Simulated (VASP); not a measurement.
The system is I.

```
CELL_PARAMETERS angstrom
2.75334 0.00000 0.00000
0.00000 2.75334 0.00000
0.00000 0.00000 2.75334
ATOMIC_POSITIONS crystal
I 0.00000 0.00000 0.00000
```

* Program: VASP 6.6.1
* Task: relaxation of cell and atoms
* Functional: PBE
* Potentials or basis: VASP PAW PBE potentials, release 64 (I)
* Cutoff: 600 eV
* k mesh: 13 × 13 × 13
* Occupations: fermi-dirac, width 0.05 eV
* Spin: no spin polarisation

At the start: pressure 78.6 GPa; volume 20.87 Å³/atom.

Question: Where does the relaxation end?

Answer: Over 7 steps the energy falls by 2875.3 meV/atom and the volume is 41.47 Å³/atom (+98.7 %); space group Pm-3m (No. 221, to 0.1 Å) before and after.

The path:
| step | energy change (eV) | largest force (eV/Å) | pressure (GPa) | volume (Å³) |
| --- | --- | --- | --- | --- |
| 1 | 0.0000 | 0.0000 | 78.65 | 20.87 |
| 2 | -2.4647 | 0.0000 | -2.44 | 69.65 |
| 3 | -2.8753 | 0.0000 | 0.07 | 41.36 |
| 4 | -2.8750 | 0.0000 | -0.20 | 41.86 |
| 5 | -2.8753 | 0.0000 | -0.06 | 41.58 |
| 6 | -2.8752 | 0.0000 | 0.09 | 41.33 |
| 7 | -2.8753 | 0.0000 | 0.01 | 41.47 |

Final structure:
```yaml
crystal:
  lattice:
    - [3.46137, 0.00000, 0.00000]
    - [0.00000, 3.46137, 0.00000]
    - [0.00000, 0.00000, 3.46137]
  atoms:
    - { symbol: I, position: [0.00000, 0.00000, 0.00000] }
```

Caveat: the volume moved by over 15 % at a fixed basis, so the end points are rough; an odd number of electrons without spin polarisation forces a metal; a magnetic or distorted state may lie lower.

Run time: the PBE cell relaxation behind this took 57 s of wall time on one MPI rank of Intel Xeon 8481C. Command: `mpirun -np 1 vasp_std > vasp.out`. The host was shared, so the time is rough.
